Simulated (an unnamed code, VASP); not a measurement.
Two plane-wave programs on Nb2P3

File INCAR:

```
SYSTEM = Nb2P3
PREC = Accurate
ENCUT = 500
EDIFF = 1E-6
ISMEAR = -1
SIGMA = 0.1
LREAL = .FALSE.
LASPH = .TRUE.
NELM = 120
ALGO = Normal
ISIF = 2
LWAVE = .FALSE.
LCHARG = .FALSE.
GGA = PE
NBANDS = 52
GGA_COMPAT = .FALSE.
```

Contents of KPOINTS:

```
regular mesh
0
G
  5 8 4
  0 0 0
```

File POSCAR:

```
Nb2P3
1.0
    5.9801440000      0.0000000000      0.0000000000
    0.0000000000      3.1578980000      0.0000000000
   -1.9624120000      0.0000000000      8.2437330000
Nb P
4 6
Direct
    0.1138000000      0.2500000000      0.6369000000
    0.8862000000      0.7500000000      0.3631000000
    0.3147000000      0.2500000000      0.0036000000
    0.6853000000      0.7500000000      0.9964000000
    0.9733000000      0.2500000000      0.1564000000
    0.0267000000      0.7500000000      0.8436000000
    0.7279000000      0.2500000000      0.5144000000
    0.2721000000      0.7500000000      0.4856000000
    0.5211000000      0.2500000000      0.7967000000
    0.4789000000      0.7500000000      0.2033000000
```

Input for the unnamed code:

```yaml
crystal:
  lattice:
    - [5.980144, 0.0, 0.0]
    - [0.0, 3.157898, 0.0]
    - [-1.962412, 0.0, 8.243733]
  atoms:
    - { symbol: Nb, position: [0.1138, 0.25, 0.6369] }
    - { symbol: Nb, position: [0.8862, 0.75, 0.3631] }
    - { symbol: P, position: [0.9733, 0.25, 0.1564] }
    - { symbol: P, position: [0.0267, 0.75, 0.8436] }
    - { symbol: P, position: [0.7279, 0.25, 0.5144] }
    - { symbol: P, position: [0.2721, 0.75, 0.4856] }
    - { symbol: Nb, position: [0.3147, 0.25, 0.0036] }
    - { symbol: Nb, position: [0.6853, 0.75, 0.9964] }
    - { symbol: P, position: [0.5211, 0.25, 0.7967] }
    - { symbol: P, position: [0.4789, 0.75, 0.2033] }
  symmetry: { tolerance: 0.0003 }
kpoints:
  mp_grid: { grid: [5, 8, 4], shift: [0, 0, 0] }
  band_path:
    path:
      - [0.0, 0.0, 0.0]
      - [0.0, 0.5, 0.0]
      - [0.0, 0.5, 0.5]
      - [0.0, 0.0, 0.5]
      - [0.0, 0.0, 0.0]
      - [-0.5, 0.0, 0.5]
      - [-0.5, 0.5, 0.5]
      - [0.0, 0.5, 0.0]
      - [-0.5, 0.5, 0.0]
    npoints: 6
magnetization:
  spin_polarized: false
scf:
  occupations: { method: fermi_dirac }
  lower_state_search: "off"
  max_iter: 200
hamiltonian:
  pseudopotentials: { kind: paw }
  xc: pbe
basis:
  ecutwfc: 420
  fft_grid_basis: typed
output:
  forces: true
  stress: true
  eigenvalues: true
  bader: true
  populations: true
  elf: true
  write_potential: true
  volumetric_format: npy
  dos:
    e_range: [-12, 8]
    de: 0.05
    projected: { site_lists: { Nb: [Nb], P: [P] } }
checkpoint:
  read: saved_state
```

Alike in both runs: task single point; functional PBE; k mesh 5 × 8 × 4; no spin polarisation.

|  | VASP | unnamed code |
| --- | --- | --- |
| version | VASP 6.6.1 | unnamed code |
| potentials or method | VASP PAW PBE potentials, release 64 (Nb_sv, P) | PAW plane waves |
| plane-wave cutoff (eV) | 500 | 420 |
| occupations | fermi-dirac, width 0.1 eV | fermi-dirac |
| valence electrons in the cell | 82 | 82 |

The unnamed code gave:

* rms of the force components (eV/Å): 1.715

Task: Estimate VASP's values.

Result: rms of the force components (eV/Å): 1.704.
